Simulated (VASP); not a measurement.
# RuS in VASP: further runs

Runs on RuS. Level: PBE. Tasks: single point.

Everything below comes from runs of VASP 6.6.1. Logs are shortened: lines on timing, memory, paths and dates and some standing lists are left out, and cuts for length are marked.

### Step 1. The cell of the first run

The structure is cubic, space group F-43m (No. 216). Conventional cell: a = 5.201 Å, b = 5.201 Å, c = 5.201 Å, α = 90.00°, β = 90.00°, γ = 90.00°. Within 3.0 Å of Ru (site symmetry -43m) lie 4 S at 2.25 Å. Within 3.0 Å of S (site symmetry -43m) lie 4 Ru at 2.25 Å.

### Step 2. Single point, PBE, collinear spin, ferromagnetic start

INCAR reads:

```
SYSTEM = RuS
ALGO = Normal
EDIFF = 1E-6
ENCUT = 520
GGA = PE
ISIF = 2
ISMEAR = 0
ISPIN = 2
LASPH = .True.
LCHARG = .False.
LMAXMIX = 4
LORBIT = 11
LREAL = .False.
LWAVE = .False.
MAGMOM = 0.2 0.2
NBANDS = 21
NELM = 150
PREC = Accurate
SIGMA = 0.05
```

KPOINTS reads:

```
k-points
0
Gamma
  10 10 10
  0 0 0
```

POSCAR reads:

```
RuS
1.0
    0.0000000000      2.6005202394      2.6005202394
    2.6005202394      0.0000000000      2.6005202394
    2.6005202394      2.6005202394      0.0000000000
Ru S
1 1
Direct
    0.0000000000      0.0000000000      0.0000000000
    0.2500000000      0.2500000000      0.2500000000
```

Potentials or basis: VASP PAW PBE potentials, release 64 (Ru_pv, S).

On the command line:

```console
$ cat potpaw_PBE.64/Ru_pv/POTCAR potpaw_PBE.64/S/POTCAR > POTCAR
$ mpirun -np 1 vasp_std > vasp.out
```

OUTCAR:

```text
SYSTEM = RuS
   EDIFF = 1E-6
   ENCUT = 520
   GGA = PE
   ISIF = 2
   ISMEAR = 0
   ISPIN = 2
   LASPH = .True.
   LORBIT = 11
   LREAL = .False.
   NELM = 150
   PREC = Accurate

 ion  position               nearest neighbor table
   1  0.000  0.000  0.000-   2 2.25   2 2.25   2 2.25   2 2.25
   2  0.250  0.250  0.250-   1 2.25   1 2.25   1 2.25   1 2.25

  LATTYP: Found a face centered cubic cell.
 ALAT       =     5.2010404788

  Lattice vectors:

 A1 = (   0.0000000000,   2.6005202394,   2.6005202394)
 A2 = (   2.6005202394,   0.0000000000,   2.6005202394)
 A3 = (   2.6005202394,   2.6005202394,   0.0000000000)

Analysis of symmetry for initial positions (statically):
=====================================================================
 Subroutine PRICEL returns:
 Original cell was already a primitive cell.

 Routine SETGRP: Setting up the symmetry group for a
 face centered cubic supercell.

 Subroutine GETGRP returns: Found 24 space group operations
 (whereof 24 operations were pure point group operations)
 out of a pool of 48 trial point group operations.

The static configuration has the point symmetry T_d .

Analysis of symmetry for dynamics (positions and initial velocities):
=====================================================================
 Subroutine PRICEL returns:
 Original cell was already a primitive cell.

 Routine SETGRP: Setting up the symmetry group for a
 face centered cubic supercell.

 Subroutine GETGRP returns: Found 24 space group operations
 (whereof 24 operations were pure point group operations)
 out of a pool of 48 trial point group operations.

The dynamic configuration has the point symmetry T_d .

Analysis of structural, dynamic, and magnetic symmetry:
=====================================================================
 Subroutine PRICEL returns:
 Original cell was already a primitive cell.

 Routine SETGRP: Setting up the symmetry group for a
 face centered cubic supercell.

 Subroutine GETGRP returns: Found 24 space group operations
 (whereof 24 operations were pure point group operations)
 out of a pool of 48 trial point group operations.

The overall configuration has the point symmetry T_d .

 Subroutine INISYM returns: Found 24 space group operations
 (whereof 24 operations are pure point group operations),
 and found     1 'primitive' translations

----------------------------------------------------------------------------------------

[... 109 lines left out ...]
   IALGO  =     38    algorithm
   IMIX   =      4    mixing-type and parameters
     AMIX     =   0.40;   BMIX     =  1.00
     AMIX_MAG =   1.60;   BMIX_MAG =  1.00
  volume/ion in A,a.u.               =      17.59       118.68
  Fermi-wavevector in a.u.,A,eV,Ry     =   1.356276  2.562989 25.027690  1.839483
  Thomas-Fermi vector in A             =   2.483292
   LORBIT       =     11    0 simple, 1 ext, 2 COOP (PROOUT), +10 PAW based schemes
   GGA     = PE    functional components
   LHFCALC =     F    Hartree Fock is set to
   AEXX    =    0.0000 exact exchange contribution
   IVDW    =     0    specifies the selected vdW correction
   LEPSILON=     F    determine dielectric tensor
   LRPA    =     F    only Hartree local field effects (RPA)
 spin polarized calculation
 Gauss-broadening in eV      SIGMA  =   0.05
  energy-cutoff  :      520.00
  volume of cell :       35.17
 maximum number of plane-waves:       962
   NGX = 13   NGY = 13   NGZ = 13

 number of electron      19.9999998 magnetization      -0.0001082

 number of electron      19.9999998 magnetization       0.0015838

 Free energy of the ion-electron system (eV)
  ---------------------------------------------------
  ext. energy  EPLUGINS =         0.00000000
  ---------------------------------------------------
  free energy    TOTEN  =       -13.65882735 eV

  energy without entropy =      -13.65674905  energy(sigma->0) =      -13.65778820

 E-fermi :   8.0915     XC(G=0): -11.1491

 val. band max:        8.0752084865   @ k =  -0.3000   0.4000   0.1000
 cond. band min:       8.1096372908   @ k =   0.4000   0.3000   0.1000
 fundamental gap:      0.0344288043
 Fermi energy:         8.0915469080

 spin component 1

 k-point     1 :       0.0000    0.0000    0.0000
  band No.  band energies     occupation
      1     -34.7848      1.00000
      2     -34.7848      1.00000
      3     -34.7848      1.00000
      4      -7.2723      1.00000
      5       1.9188      1.00000
      6       1.9188      1.00000
[... 565 lines left out ...]
     20      25.2121      0.00000
     21      25.5517      0.00000

 [... further k-points ...]

 spin component 2

 k-point     1 :       0.0000    0.0000    0.0000
  band No.  band energies     occupation
      1     -34.7838      1.00000
      2     -34.7838      1.00000
      3     -34.7838      1.00000
      4      -7.2721      1.00000
      5       1.9193      1.00000
      6       1.9193      1.00000
[... 565 lines left out ...]
     20      25.2125      0.00000
     21      25.5519      0.00000

 [... further k-points ...]
[... 5 lines left out ...]
  --------------------------------------------------------------------------------------
  -------------------------------------------------------------------------------------
  Total       -0.0237592     -0.0237592     -0.0237592     -0.0000000     -0.0000000     -0.0000000
  in kB       -1.0822622     -1.0822622     -1.0822622     -0.0000000     -0.0000000     -0.0000000
  external PRESSURE =      -1.0822622 kB  Pullay stress =       0.0000000 kB

 VOLUME and BASIS-vectors are now :
 -----------------------------------------------------------------------------
  energy-cutoff  :      520.00
  volume of cell :       35.17
      direct lattice vectors                 reciprocal lattice vectors
     0.000000000  2.600520239  2.600520239    -0.192269221  0.192269221  0.192269221
     2.600520239  0.000000000  2.600520239     0.192269221 -0.192269221  0.192269221
     2.600520239  2.600520239  0.000000000     0.192269221  0.192269221 -0.192269221

 POSITION                                       TOTAL-FORCE (eV/Angst)
 -----------------------------------------------------------------------------------
      0.00000      0.00000      0.00000         0.000000      0.000000      0.000000
      1.30026      1.30026      1.30026        -0.000000     -0.000000     -0.000000
 -----------------------------------------------------------------------------------
    total drift:                               -0.000001     -0.000001     -0.000001

  FREE ENERGIE OF THE ION-ELECTRON SYSTEM (eV)
  ---------------------------------------------------
  free  energy   TOTEN  =       -13.6588273502 eV

  energy  without entropy=      -13.6567490530  energy(sigma->0) =      -13.65778820

 total charge

# of ion       s       p       d       tot
------------------------------------------
    1        0.345   6.229   6.193  12.767
    2        1.322   2.332   0.000   3.654
--------------------------------------------------
tot          1.667   8.561   6.193  16.420

 magnetization (x)

# of ion       s       p       d       tot
------------------------------------------
    1        0.000   0.000   0.001   0.001
    2        0.000  -0.000   0.000   0.000
--------------------------------------------------
tot          0.000   0.000   0.001   0.001
```

Run time: 87 s. Hardware: 1 thread of AMD EPYC 7R43 (Zen 3), shared host; peak memory 0.17 GiB.

What came out:

```yaml
Free_energy: -13.6588 eV
Pressure: -0.1 GPa
Band_gap_on_the_k_mesh: zero (filled and empty bands overlap)
Net_moment: 0.00 μB per cell
Valence_electrons_inside_the_program's_atomic_spheres: Ru 12.77; S 3.65
```

Caveat: an empty level that is flat over the whole mesh can mark a ghost state of the potentials, or a narrow d or f band.

### Step 3. Single point, PBE (atoms moved at random and the cell strained at random)

INCAR reads:

```
PREC = Accurate ; ENCUT = 520
EDIFF = 1E-6 ; ISMEAR = 0
SIGMA = 0.05 ; LREAL = False
LASPH = True ; NELM = 60
ALGO = Normal ; ISIF = 2
LWAVE = False ; LCHARG = False
GGA = PE ; NBANDS = 17
```

KPOINTS reads:

```
Automatic mesh
0
Gamma
  10 10 10
```

POSCAR reads:

```
RuS
1.0
   -0.0117403304      2.5634153861      2.6151074033
    2.6132512350      0.0025442650      2.6008228079
    2.6066808129      2.5425603686      0.0091146871
Ru S
1 1
Direct
    0.0133676159     -0.0061320867     -0.0036486668
    0.2366323841      0.2561320867      0.2536486668
```

Potentials or basis: VASP PAW PBE potentials, release 64 (Ru_pv, S).

On the command line:

```console
$ cat potpaw_PBE.64/Ru_pv/POTCAR potpaw_PBE.64/S/POTCAR > POTCAR
$ mpirun -np 1 vasp_std > vasp.out
```

OUTCAR:

```text
PREC = Accurate
   ENCUT = 520
   EDIFF = 1E-6
   ISMEAR = 0
   LREAL = False
   LASPH = True
   NELM = 60
   ISIF = 2
   GGA = PE

 ion  position               nearest neighbor table
   1  0.013  0.994  0.996-   2 2.21   2 2.21   2 2.22   2 2.34
   2  0.237  0.256  0.254-   1 2.21   1 2.21   1 2.22   1 2.34

  LATTYP: Found a triclinic cell.
 ALAT       =     3.6672667843
 B/A-ratio  =     1.4265956867
 C/A-ratio  =     0.9895290550
 COS(alpha) =     0.0035546172
 COS(beta)  =     0.4872909690
 COS(gamma) =     0.7182327922

  Lattice vectors:

 A1 = (   2.6249915654,  -2.5608711211,  -0.0142845954)
 A2 = (   5.2316723783,  -0.0183107525,  -0.0051699083)
 A3 = (   0.0065704221,  -2.5400161036,   2.5917081208)

Analysis of symmetry for initial positions (statically):
=====================================================================
 Subroutine PRICEL returns:
 Original cell was already a primitive cell.

 Routine SETGRP: Setting up the symmetry group for a
 triclinic supercell.

 Subroutine GETGRP returns: Found  1 space group operations
 (whereof  1 operations were pure point group operations)
 out of a pool of  2 trial point group operations.

The static configuration has the point symmetry C_1 .

Analysis of symmetry for dynamics (positions and initial velocities):
=====================================================================
 Subroutine PRICEL returns:
 Original cell was already a primitive cell.

 Routine SETGRP: Setting up the symmetry group for a
 triclinic supercell.

 Subroutine GETGRP returns: Found  1 space group operations
 (whereof  1 operations were pure point group operations)
 out of a pool of  2 trial point group operations.

The dynamic configuration has the point symmetry C_1 .

 Subroutine INISYM returns: Found  1 space group operations
[... 106 lines left out ...]
   TEBEG  =    0.0;   TEEND  =   0.0 temperature during run
   PSTRESS=    0.0 pullay stress
   NELECT =      20.0000    total number of electrons
   NUPDOWN=      -1.0000    fix difference up-down
   EMIN   =  10.00;   EMAX   =-10.00  energy-range for DOS
   EFERMI =   0.00;   METHOD = LEGACY
   ISMEAR =     0;   SIGMA  =   0.05  broadening in eV -4-tet -1-fermi 0-gaus
   EFERMI_NEDOS =   21; number of points for ismear=-14 and -15
   IALGO  =     38    algorithm
   IMIX   =      4    mixing-type and parameters
     AMIX     =   0.40;   BMIX     =  1.00
     AMIX_MAG =   1.60;   BMIX_MAG =  1.00
  volume/ion in A,a.u.               =      17.38       117.26
  Fermi-wavevector in a.u.,A,eV,Ry     =   1.361710  2.573260 25.228674  1.854255
  Thomas-Fermi vector in A             =   2.488263
   LORBIT       =      0    0 simple, 1 ext, 2 COOP (PROOUT), +10 PAW based schemes
   GGA     = PE    functional components
   LHFCALC =     F    Hartree Fock is set to
   AEXX    =    0.0000 exact exchange contribution
   IVDW    =     0    specifies the selected vdW correction
   LEPSILON=     F    determine dielectric tensor
   LRPA    =     F    only Hartree local field effects (RPA)
 non-spin polarized calculation
 Gauss-broadening in eV      SIGMA  =   0.05
  energy-cutoff  :      520.00
  volume of cell :       34.75
 maximum number of plane-waves:       952
   NGX = 13   NGY = 13   NGZ = 13

 number of electron      20.0000000 magnetization

 Free energy of the ion-electron system (eV)
  ---------------------------------------------------
  ext. energy  EPLUGINS =         0.00000000
  ---------------------------------------------------
  free energy    TOTEN  =       -13.60425946 eV

  energy without entropy =      -13.60304811  energy(sigma->0) =      -13.60365378

 E-fermi :   8.2943     XC(G=0): -11.2088

 val. band max:        8.2808385570   @ k =  -0.1000   0.4000   0.4000
 cond. band min:       8.2975663556   @ k =  -0.3000  -0.3000   0.4000
 fundamental gap:      0.0167277986
 Fermi energy:         8.2942509429

 k-point     1 :       0.0000    0.0000    0.0000
  band No.  band energies     occupation
      1     -34.6991      2.00000
      2     -34.6748      2.00000
      3     -34.5379      2.00000
      4      -7.1930      2.00000
      5       1.8822      2.00000
      6       1.9167      2.00000
[... 457 lines left out ...]
      4      -6.3345      2.00000
      5       1.8707      2.00000
      6       2.0873      2.00000
[... 9 lines left out ...]
     16      17.3637      0.00000
     17      19.3851      0.00000

 [... further k-points ...]
[... 5 lines left out ...]
  --------------------------------------------------------------------------------------
  -------------------------------------------------------------------------------------
  Total        0.4335243      0.6871163      0.4787337      0.5306436     -0.7744350      0.6088846
  in kB       19.9859053     31.6767482     22.0701057     24.4632033    -35.7022312     28.0701885
  external PRESSURE =      24.5775864 kB  Pullay stress =       0.0000000 kB

 VOLUME and BASIS-vectors are now :
 -----------------------------------------------------------------------------
  energy-cutoff  :      520.00
  volume of cell :       34.75
      direct lattice vectors                 reciprocal lattice vectors
    -0.011740330  2.563415386  2.615107403    -0.190274374  0.194388193  0.190993468
     2.613251235  0.002544265  2.600822808     0.190647800 -0.196148048  0.193126749
     2.606680813  2.542560369  0.009114687     0.191644299  0.197517973 -0.192753323

 POSITION                                       TOTAL-FORCE (eV/Angst)
 -----------------------------------------------------------------------------------
      5.19424      2.57008      2.62891         0.760929     -0.654284     -0.499876
      1.32774      1.25216      1.28729        -0.760929      0.654284      0.499876
 -----------------------------------------------------------------------------------
    total drift:                                0.000219     -0.000107     -0.000104

  FREE ENERGIE OF THE ION-ELECTRON SYSTEM (eV)
  ---------------------------------------------------
  free  energy   TOTEN  =       -13.6042594553 eV

  energy  without entropy=      -13.6030481135  energy(sigma->0) =      -13.60365378
```

OSZICAR:

```text
N       E                     dE             d eps       ncg     rms          rms(c)
DAV:   1     0.154856616493E+03    0.15486E+03   -0.11303E+04 17232   0.113E+03
DAV:   2    -0.961737491037E+01   -0.16447E+03   -0.16011E+03 19522   0.315E+02
DAV:   3    -0.140312079828E+02   -0.44138E+01   -0.43805E+01 22179   0.532E+01
DAV:   4    -0.140681180236E+02   -0.36910E-01   -0.36896E-01 20362   0.495E+00
DAV:   5    -0.140688101675E+02   -0.69214E-03   -0.69203E-03 23417   0.613E-01    0.167E+01
DAV:   6    -0.136829949811E+02    0.38582E+00   -0.22431E+00 18352   0.143E+01    0.732E+00
DAV:   7    -0.136163563507E+02    0.66639E-01   -0.40623E-01 18548   0.626E+00    0.545E+00
DAV:   8    -0.136042075249E+02    0.12149E-01   -0.30798E-02 20437   0.159E+00    0.402E-01
DAV:   9    -0.136041398564E+02    0.67668E-04   -0.20380E-03 21505   0.328E-01    0.201E-01
DAV:  10    -0.136042610761E+02   -0.12122E-03   -0.20684E-04 18816   0.104E-01    0.399E-02
DAV:  11    -0.136042579683E+02    0.31078E-05   -0.26544E-05 21899   0.478E-02    0.202E-02
DAV:  12    -0.136042596965E+02   -0.17283E-05   -0.41431E-06 18669   0.135E-02    0.865E-03
DAV:  13    -0.136042594553E+02    0.24122E-06   -0.93043E-07 14622   0.783E-03
   1 F= -.13604259E+02 E0= -.13603654E+02  d E =-.121134E-02
```

It took 7.5 min on 1 thread of AMD EPYC 7R43 (Zen 3), shared host; peak memory 0.35 GiB.

What came out:

```yaml
Free_energy: -13.6043 eV
Pressure: 2.5 GPa
Largest_force: 1.121 eV/Å
Band_gap_on_the_k_mesh: zero (bands 10 and 11 overlap by 2.95 eV)
```

Forces on the atoms (eV/Å):
```
Ru   0.761 -0.654 -0.500
S   -0.761  0.654  0.500
```

Stress tensor (GPa, compression positive):
```
 2.00  2.45  2.81
 2.45  3.17 -3.57
 2.81 -3.57  2.21
```

Caveat: the cell differs from its parent crystal (atoms moved at random and the cell strained at random); forces of over 1 eV/Å act on the atoms, so gaps and moduli don't describe the material at rest.

The gap in the log of VASP goes by the Fermi energy; the results here count the filled bands.